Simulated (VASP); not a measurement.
Wanted: the native input for a VASP 6.6.1 run.

```yaml
Task: single point
Functional: LDA
Potentials_or_basis: VASP PAW LDA potentials, release 64 (Sc_sv)
Cutoff: 400 eV
k_mesh: 12 × 12 × 1
Occupations: methfessel-paxton, width 0.1 eV
Spin: no spin polarisation
Dipole_correction: yes
Further_INCAR_settings: ALGO = Normal; EDIFF = 1e-06; NBANDS = 24; NELMDL = -8
```

The structure of Sc lies in POSCAR:

```
Sc
1.0
    3.1200735913      0.0000000000      0.0000000000
   -1.5600367957      2.7020629918      0.0000000000
    0.0000000000      0.0000000000     24.8330832871
Sc
3
Direct
    0.3333333333      0.6666666667      0.2818820329
    0.6666666667      0.3333333333      0.3817795916
    0.3333333333      0.6666666667      0.4846626027
```

One way to write it, as run:

INCAR

```
SYSTEM = Sc
PREC     = Accurate       ! precision mode
ENCUT    = 400            ! plane-wave cutoff, eV
EDIFF    = 1E-6           ! SCF threshold, eV
ISMEAR   = 1              ! smearing method
SIGMA    = 0.1            ! smearing width, eV
LREAL    = .False.        ! projectors in reciprocal space
LASPH    = .True.         ! aspherical terms in the spheres
NELM     = 120            ! most SCF steps
ALGO     = Normal         ! electronic algorithm
ISIF     = 2              ! what is computed and relaxed
LWAVE    = .False.        ! write WAVECAR
LCHARG   = .False.        ! write CHGCAR
LDIPOL   = .True.       
IDIPOL   = 3            
DIPOL    = 0.5 0.5 0.383
GGA      = CA             ! functional
NBANDS   = 24             ! bands
GGA_COMPAT= .False.      
NELMDL   = -8
```

KPOINTS

```
regular mesh
0
Gamma
  12 12 1
  0 0 0
```

Potentials or basis: VASP PAW LDA potentials, release 64 (Sc_sv).

Launch:

```sh
$ cat potpaw_LDA.64/Sc_sv/POTCAR > POTCAR
$ mpirun -np 1 vasp_std > vasp.out
```

It gave:

The largest force is 0.145 eV/Å and the band gap on the k mesh is zero (an odd number of electrons rules out a gap without spin polarisation).

It took 93 s on 1 thread of Intel(R) Xeon(R) Processor (Emerald Rapids), with other jobs on the host, peak memory 0.22 GiB.
